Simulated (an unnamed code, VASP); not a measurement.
## One calculation of MgSe, two programs

```
Mg Se
1.0
     0.00000    2.97354    2.85460
     2.97354    0.00000    2.85460
     2.97354    2.97354    0.00000
Mg Se
1 1
Direct
  0.00000 0.00000 0.00000
  0.25000 0.25000 0.25000
```

Change from the starting cell: uniaxial_z strain -4.0%.

Alike in both runs: task single point; functional PBE; k mesh 8 × 8 × 8; occupations fermi-dirac, width 0.02 eV; no spin polarisation.

|  | VASP | unnamed code |
| --- | --- | --- |
| version | VASP 6.6.1 | unnamed code |
| potentials or method | VASP PAW PBE potentials, release 64 (Mg, Se) | plane waves, PAW |
| plane-wave cutoff (eV) | 600 | 420 |
| valence electrons in the cell | 8 | 26 |

VASP gave:

```
gap on the k mesh at the Fermi level (eV)                     : 2.74
pressure (GPa)                                                : 3.3
traceless stress, the component that is largest in VASP (GPa) : 0.35
```

Which values does the unnamed code return?

gap on the k mesh at the Fermi level (eV): 2.75; pressure (GPa): 3.3; traceless stress, the component that is largest in VASP (GPa): 0.34.

VASP's potentials hold 8 valence electrons a cell and the unnamed code's 26, so a difference there can come from the potentials and not from the codes.

Cost of the runs:

- unnamed code: 2 s of wall time on 2 threads of an AMD EPYC 7R13 (Zen 3), started by `dft run input.yaml --threads 2 --pin off --max-ram 29491MiB --backend cpu --events-out ev --progress --plain --runs-dir out`.

Each time is that of a single run on a host shared with other jobs, which can slow it. A run may also have computed things that aren't shown. The unnamed code was a development build. These times show the scale of the cost.
